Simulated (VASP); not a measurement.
# Mn (Im-3m) in VASP: single point with PBE

Aim: the single point of Mn with PBE.

Program: VASP 6.6.1. These are calculated values, not measurements. Logs are shortened: lines on timing, memory, paths and dates and some standing lists are left out, and cuts for length are marked.

### Step 1. The cell of the first run

It takes space group Im-3m (No. 229, cubic). The conventional cell has a = 2.787 Å, b = 2.787 Å, c = 2.787 Å, α = 90.00°, β = 90.00°, γ = 90.00°. Mn (site symmetry m-3m) has 14 Mn at 2.41 to 2.79 Å within 3.2 Å.

This isn't the form of Mn at room conditions, which is a 58-atom cubic cell.

### Step 2. Single point, PBE, collinear spin, ferromagnetic start

The input, INCAR:

```
ALGO = Normal
EDIFF = 1E-6
ENCUT = 680
GGA = PE
GGA_COMPAT = False
ISIF = 2
ISMEAR = -1
ISPIN = 2
LASPH = True
LCHARG = False
LMAXMIX = 4
LORBIT = 11
LREAL = False
LWAVE = False
MAGMOM = 0.76
NBANDS = 18
NELM = 200
PREC = Accurate
SIGMA = 0.025851999786435532
```

The input, KPOINTS:

```
k-points
0
Gamma
  2 2 2
```

The input, POSCAR:

```
Mn
1.0
   -1.3932737400      1.3932737400      1.3932737400
    1.3932737400     -1.3932737400      1.3932737400
    1.3932737400      1.3932737400     -1.3932737400
Mn
1
Direct
    0.0000000000      0.0000000000      0.0000000000
```

Potentials or basis: VASP PAW PBE potentials, release 64 (Mn_sv).

Started as:

```sh
$ cat potpaw_PBE.64/Mn_sv/POTCAR > POTCAR
$ mpirun -np 1 vasp_std > vasp.out
```

OUTCAR:

```text
EDIFF = 1E-6
   ENCUT = 680
   GGA = PE
   ISIF = 2
   ISMEAR = -1
   ISPIN = 2
   LASPH = True
   LORBIT = 11
   LREAL = False
   NELM = 200
   PREC = Accurate

 ion  position               nearest neighbor table
   1  0.000  0.000  0.000-

  LATTYP: Found a body centered cubic cell.
 ALAT       =     2.7865474800

  Lattice vectors:

 A1 = (  -1.3932737400,   1.3932737400,   1.3932737400)
 A2 = (   1.3932737400,  -1.3932737400,   1.3932737400)
 A3 = (   1.3932737400,   1.3932737400,  -1.3932737400)

Analysis of symmetry for initial positions (statically):
=====================================================================
 Subroutine PRICEL returns:
 Original cell was already a primitive cell.

 Routine SETGRP: Setting up the symmetry group for a
 body centered cubic supercell.

 Subroutine GETGRP returns: Found 48 space group operations
 (whereof 48 operations were pure point group operations)
 out of a pool of 48 trial point group operations.

The static configuration has the point symmetry O_h .

Analysis of symmetry for dynamics (positions and initial velocities):
=====================================================================
 Subroutine PRICEL returns:
 Original cell was already a primitive cell.

 Routine SETGRP: Setting up the symmetry group for a
 body centered cubic supercell.

 Subroutine GETGRP returns: Found 48 space group operations
 (whereof 48 operations were pure point group operations)
 out of a pool of 48 trial point group operations.

The dynamic configuration has the point symmetry O_h .

Analysis of structural, dynamic, and magnetic symmetry:
=====================================================================
 Subroutine PRICEL returns:
 Original cell was already a primitive cell.

 Routine SETGRP: Setting up the symmetry group for a
 body centered cubic supercell.

 Subroutine GETGRP returns: Found 48 space group operations
 (whereof 48 operations were pure point group operations)
 out of a pool of 48 trial point group operations.

The overall configuration has the point symmetry O_h .

 Subroutine INISYM returns: Found 48 space group operations
 (whereof 48 operations are pure point group operations),
 and found     1 'primitive' translations

----------------------------------------------------------------------------------------

                                     Primitive cell

  volume of cell :      10.8186

  direct lattice vectors                    reciprocal lattice vectors
    -1.393273740  1.393273740  1.393273740     0.000000000  0.358867024  0.358867024
     1.393273740 -1.393273740  1.393273740     0.358867024  0.000000000  0.358867024
     1.393273740  1.393273740 -1.393273740     0.358867024  0.358867024  0.000000000

  length of vectors
     2.413220907  2.413220907  2.413220907     0.507514612  0.507514612  0.507514612

  position of ions in fractional coordinates (direct lattice)
     0.000000000  0.000000000  0.000000000

  ion indices of the primitive-cell ions
   primitive index   ion index
                 1           1

----------------------------------------------------------------------------------------

 KPOINTS: k-points

Automatic generation of k-mesh.
 Grid dimensions read from file:
 generate k-points for:    2    2    2

 Generating k-lattice:

  Cartesian coordinates                     Fractional coordinates (reciprocal lattice)
     0.000000000  0.179433512  0.179433512     0.500000000  0.000000000  0.000000000
     0.179433512  0.000000000  0.179433512     0.000000000  0.500000000  0.000000000
     0.179433512  0.179433512  0.000000000     0.000000000  0.000000000  0.500000000

  Length of vectors
     0.253757306  0.253757306  0.253757306

  Shift w.r.t. Gamma in fractional coordinates (k-lattice)
     0.000000000  0.000000000  0.000000000

 Subroutine IBZKPT returns following result:
 ===========================================

 Found      3 irreducible k-points:

 Following reciprocal coordinates:
            Coordinates               Weight
  0.000000  0.000000  0.000000      1.000000
  0.500000  0.000000  0.000000      6.000000
  0.500000  0.500000  0.500000      1.000000
   k-points           NKPTS =      3   k-points in BZ     NKDIM =      3   number of bands    NBANDS=     18
   number of dos      NEDOS =    301   number of ions     NIONS =      1
   total plane-waves  NPLWV =  13824
   dimension x,y,z NGX =    24 NGY =   24 NGZ =   24
   dimension x,y,z NGXF=    48 NGYF=   48 NGZF=   48
   ions per type =               1
   NGX,Y,Z   is equivalent  to a cutoff of  16.53, 16.53, 16.53 a.u.
   NGXF,Y,Z  is equivalent  to a cutoff of  33.07, 33.07, 33.07 a.u.
 SYSTEM =  unknown system
   PREC   = accura    normal or accurate (medium, high low for compatibility)
   ISTART =      0    job   : 0-new  1-cont  2-samecut
   ICHARG =      2    charge: 1-file 2-atom 10-const
   ISPIN  =      2    spin polarized calculation?
   LNONCOLLINEAR =      F non collinear calculations
   LSORBIT =      F    spin-orbit coupling
   LASPH  =      T    aspherical Exc in radial PAW
   ENCUT  =  680.0 eV  49.98 Ry    7.07 a.u.   5.13  5.13  5.13*2*pi/ulx,y,z
   NELM   =    200;   NELMIN=  2; NELMDL= -5     # of ELM steps
   EDIFF  = 0.1E-05   stopping-criterion for ELM
   LREAL  =      F    real-space projection
   EDIFFG = 0.1E-04   stopping-criterion for IOM
   NSW    =      0    number of steps for IOM
   IBRION =     -1    ionic relax: 0-MD 1-quasi-New 2-CG
   NFREE  =      0    steps in history (QN), initial steepest desc. (CG)
   ISIF   =      2    stress and relaxation
   ISYM   =      2    0-nonsym 1-usesym 2-fastsym
   POTIM  = 0.5000    time-step for ionic-motion
   TEBEG  =    0.0;   TEEND  =   0.0 temperature during run
   PSTRESS=    0.0 pullay stress
   NELECT =      15.0000    total number of electrons
   NUPDOWN=      -1.0000    fix difference up-down
   EMIN   =  10.00;   EMAX   =-10.00  energy-range for DOS
   EFERMI =   0.00;   METHOD = LEGACY
   ISMEAR =    -1;   SIGMA  =   0.03  broadening in eV -4-tet -1-fermi 0-gaus
   EFERMI_NEDOS =   21; number of points for ismear=-14 and -15
   IALGO  =     38    algorithm
   IMIX   =      4    mixing-type and parameters
     AMIX     =   0.40;   BMIX     =  1.00
     AMIX_MAG =   1.60;   BMIX_MAG =  1.00
  volume/ion in A,a.u.               =      10.82        73.01
  Fermi-wavevector in a.u.,A,eV,Ry     =   1.825501  3.449697 45.340800  3.332455
  Thomas-Fermi vector in A             =   2.881011
   LORBIT       =     11    0 simple, 1 ext, 2 COOP (PROOUT), +10 PAW based schemes
   GGA     = PE    functional components
   LHFCALC =     F    Hartree Fock is set to
   AEXX    =    0.0000 exact exchange contribution
   IVDW    =     0    specifies the selected vdW correction
   LEPSILON=     F    determine dielectric tensor
   LRPA    =     F    only Hartree local field effects (RPA)
 spin polarized calculation
  energy-cutoff  :      680.00
  volume of cell :       10.82
 maximum number of plane-waves:       466
 NGX is ok and might be reduce to    24

 number of electron      14.9999999 magnetization       2.5018447

 Free energy of the ion-electron system (eV)
  ---------------------------------------------------
  ext. energy  EPLUGINS =         0.00000000
  ---------------------------------------------------
  free energy    TOTEN  =        -8.12573405 eV

  energy without entropy =       -8.12573405  energy(sigma->0) =       -8.12573405

 E-fermi :  14.8503     XC(G=0): -13.9443

 val. band max:       13.9950853173   @ k =   0.5000   0.0000   0.0000
 cond. band min:      15.6725443769   @ k =   0.5000   0.5000   0.5000
 fundamental gap:      1.6774590596
 Fermi energy:        14.8503053699

 spin component 1

 k-point     1 :       0.0000    0.0000    0.0000
  band No.  band energies     occupation
      1     -65.8426      1.00000
      2     -34.1316      1.00000
      3     -34.1316      1.00000
      4     -34.1316      1.00000
      5       4.7517      1.00000
      6      12.4543      1.00000
      7      12.4545      1.00000
      8      12.4545      1.00000
      9      13.6748      1.00000
     10      13.6751      1.00000
     11      37.1093      0.00000
     12      37.1093      0.00000
     13      37.1093      0.00000
     14      43.6748      0.00000
     15      43.6748      0.00000
     16      47.5822      0.00000
     17      47.5824      0.00000
     18      47.5824      0.00000

 k-point     2 :       0.5000    0.0000    0.0000
  band No.  band energies     occupation
      1     -65.6775      1.00000
      2     -34.8938      1.00000
      3     -34.3741      1.00000
      4     -34.1360      1.00000
      5       8.6516      1.00000
      6      10.9350      1.00000
      7      13.9239      1.00000
      8      13.9870      1.00000
      9      13.9951      1.00000
     10      16.0462      0.00000
     11      22.8972      0.00000
     12      31.1940      0.00000
     13      35.0639      0.00000
     14      38.2120      0.00000
     15      42.3443      0.00000
     16      47.0492      0.00000
     17      52.5824      0.00000
     18      55.2252      0.00000

 k-point     3 :       0.5000    0.5000    0.5000
  band No.  band energies     occupation
      1     -65.5620      1.00000
      2     -34.6585      1.00000
      3     -34.6585      1.00000
      4     -34.6585      1.00000
      5       8.5438      1.00000
      6       8.5439      1.00000
      7      15.6725      0.00000
      8      15.6729      0.00000
      9      15.6729      0.00000
     10      24.0325      0.00000
     11      24.0325      0.00000
     12      24.0325      0.00000
     13      30.2722      0.00000
     14      30.2724      0.00000
     15      36.9334      0.00000
     16      51.5324      0.00000
     17      62.4642      0.00000
     18      62.4642      0.00000
 Fermi energy:        14.8503053699

 spin component 2

 k-point     1 :       0.0000    0.0000    0.0000
  band No.  band energies     occupation
      1     -63.8055      1.00000
      2     -32.1272      1.00000
      3     -32.1272      1.00000
      4     -32.1272      1.00000
      5       6.5634      1.00000
      6      13.6374      1.00000
      7      13.6374      1.00000
      8      13.6374      1.00000
      9      16.6440      0.00000
     10      16.6441      0.00000
     11      38.8898      0.00000
     12      38.8898      0.00000
     13      38.8898      0.00000
     14      46.2950      0.00000
     15      46.2950      0.00000
     16      48.8491      0.00000
     17      48.8491      0.00000
     18      48.8492      0.00000

 k-point     2 :       0.5000    0.0000    0.0000
  band No.  band energies     occupation
      1     -63.6351      1.00000
      2     -32.9179      1.00000
      3     -32.3825      1.00000
      4     -32.1294      1.00000
      5      10.4097      1.00000
      6      12.1557      1.00000
      7      15.8917      0.00000
      8      16.3100      0.00000
      9      16.9335      0.00000
     10      17.2998      0.00000
     11      24.6407      0.00000
     12      33.3534      0.00000
     13      36.3836      0.00000
     14      39.8459      0.00000
     15      44.4312      0.00000
     16      48.7309      0.00000
     17      54.6102      0.00000
     18      57.1078      0.00000

 k-point     3 :       0.5000    0.5000    0.5000
  band No.  band energies     occupation
      1     -63.5144      1.00000
      2     -32.6816      1.00000
      3     -32.6816      1.00000
      4     -32.6816      1.00000
      5      11.1212      1.00000
      6      11.1213      1.00000
      7      16.9264      0.00000
      8      16.9264      0.00000
      9      16.9265      0.00000
     10      25.5362      0.00000
     11      25.5362      0.00000
     12      25.5362      0.00000
     13      33.0332      0.00000
     14      33.0333      0.00000
     15      38.9535      0.00000
     16      52.3188      0.00000
     17      64.7683      0.00000
     18      64.7725      0.00000

------------------------ aborting loop because EDIFF is reached ----------------------------------------

  FORCE on cell =-STRESS in cart. coord.  units (eV):
  Direction    XX          YY          ZZ          XY          YZ          ZX
  --------------------------------------------------------------------------------------
  -------------------------------------------------------------------------------------
  Total        1.6283564      1.6283564      1.6283564      0.0000000      0.0000000     -0.0000000
  in kB      241.1519118    241.1519118    241.1519118      0.0000000      0.0000000     -0.0000000
  external PRESSURE =     241.1519118 kB  Pullay stress =       0.0000000 kB

 VOLUME and BASIS-vectors are now :
 -----------------------------------------------------------------------------
  energy-cutoff  :      680.00
  volume of cell :       10.82
      direct lattice vectors                 reciprocal lattice vectors
    -1.393273740  1.393273740  1.393273740     0.000000000  0.358867024  0.358867024
     1.393273740 -1.393273740  1.393273740     0.358867024  0.000000000  0.358867024
     1.393273740  1.393273740 -1.393273740     0.358867024  0.358867024  0.000000000

 POSITION                                       TOTAL-FORCE (eV/Angst)
 -----------------------------------------------------------------------------------
      0.00000      0.00000      0.00000        -0.000000     -0.000000     -0.000000
 -----------------------------------------------------------------------------------
    total drift:                               -0.000000      0.000000      0.000000

  FREE ENERGIE OF THE ION-ELECTRON SYSTEM (eV)
  ---------------------------------------------------
  free  energy   TOTEN  =        -8.1257340488 eV

  energy  without entropy=       -8.1257340488  energy(sigma->0) =       -8.12573405

 total charge

# of ion       s       p       d       tot
------------------------------------------
    1        2.227   6.087   4.784  13.098

 magnetization (x)

# of ion       s       p       d       tot
------------------------------------------
    1        0.004   0.166   1.638   1.809
```

Wall time 5.1 s (1 thread of AMD EPYC 7R13 (Zen 3), shared host); peak memory 0.11 GiB.

What came out:

```yaml
Free_energy: -8.1257 eV
Pressure: 24.1 GPa
Net_moment: 2.50 μB per cell
Site_moments: Mn +1.81 μB
Valence_electrons_inside_the_program's_atomic_spheres: Mn 13.10
```

Levels at points of the mesh, in eV from the Fermi level:
Spin up:
| k point | band 5 | band 6 | band 7 | band 8 | band 9 | band 10 | band 11 | band 12 | band 13 | band 14 |
| --- | --- | --- | --- | --- | --- | --- | --- | --- | --- | --- |
| (0.00, 0.00, 0.00) | -10.10 | -2.40 | -2.40 | -2.40 | -1.18 | -1.18 | 22.26 | 22.26 | 22.26 | 28.82 |
| (0.50, 0.00, 0.00) | -6.20 | -3.92 | -0.93 | -0.86 | -0.86 | 1.20 | 8.05 | 16.34 | 20.21 | 23.36 |
| (0.50, 0.50, 0.50) | -6.31 | -6.31 | 0.82 | 0.82 | 0.82 | 9.18 | 9.18 | 9.18 | 15.42 | 15.42 |
Spin down:
```csv
k point,band 4,band 5,band 6,band 7,band 8,band 9
"(0.00, 0.00, 0.00)",-46.98,-8.29,-1.21,-1.21,-1.21,1.79
"(0.50, 0.00, 0.00)",-46.98,-4.44,-2.69,1.04,1.46,2.08
"(0.50, 0.50, 0.50)",-47.53,-3.73,-3.73,2.08,2.08,2.08
```

Caveat: the k points lie up to 1.59 Å⁻¹ apart, too coarse for converged energies, forces and pressures.
